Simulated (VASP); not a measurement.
## NbVTe3: single point with PBE

Crystal: NbVTe3.

```xyz
5
Lattice="5.4093 0.0000 0.0000 0.0000 5.4093 0.0000 0.0000 0.0000 5.4093" Properties=species:S:1:pos:R:3 pbc="T T T"
Nb    2.7047    2.7047    2.7047
V     0.0000    0.0000    0.0000
Te    2.7047    2.7047    0.0000
Te    0.0000    2.7047    2.7047
Te    2.7047    0.0000    2.7047
```

The cell was generated, and may not be a known phase.

```
Program                : VASP 6.6.1
Task                   : single point
Functional             : PBE
Potentials or basis    : VASP PAW PBE potentials, release 64 (Nb_sv, V_sv, Te)
Cutoff                 : 520 eV
k mesh                 : 4 × 4 × 4
Occupations            : gaussian, width 0.1 eV
Spin                   : collinear spin, ferromagnetic start
Starting moments       : [0.0, 2.0, 0.0, 0.0, 0.0] μB
Dipole correction      : no
Further INCAR settings : ALGO = Normal; EDIFF = 1e-06; NBANDS = 34
```

```json
{
 "Pressure": "-0.3 GPa",
 "Net moment": "0.89 μB per cell",
 "Site moments": "Nb -0.19; V +0.91; Te +0.02 μB",
 "Valence electrons inside the program's atomic spheres": "Nb 10.64; V 11.13; Te 3.41"
}
```

Levels at points of the mesh, in eV from the Fermi level:
Spin up:
```tsv
k point	band 20	band 21	band 22	band 23	band 24	band 25
(0.00, 0.00, 0.00)	-1.02	-1.02	-1.02	-0.59	-0.43	-0.43
(0.50, 0.00, 0.00)	-0.91	-0.84	-0.84	-0.34	0.07	0.63
(0.50, 0.50, 0.00)	-1.02	-0.95	0.16	0.20	0.22	0.22
(0.50, 0.50, 0.50)	-0.75	0.15	0.16	0.16	0.33	0.33
```
Spin down:
```
           k point  band 19  band 20  band 21  band 22  band 23  band 24  band 25  band 26
(0.00, 0.00, 0.00)    -1.19    -1.19    -0.41    -0.41    -0.41    -0.32     0.00     0.00
(0.50, 0.00, 0.00)    -1.08    -0.86    -0.86    -0.12     0.48     0.48     0.75     1.05
(0.50, 0.50, 0.00)    -2.31    -0.02     0.03     0.03     0.11     0.22     0.96     1.30
(0.50, 0.50, 0.50)    -0.03    -0.03    -0.03     0.35     0.35     0.35     0.79     0.79
```

It took 2 min on 1 thread of AMD EPYC 9R45 96-Core Processor (Zen 5) (shared host), peak memory 0.31 GiB.

Caveat: spin-orbit coupling is left out, which moves the levels of the heavy elements.
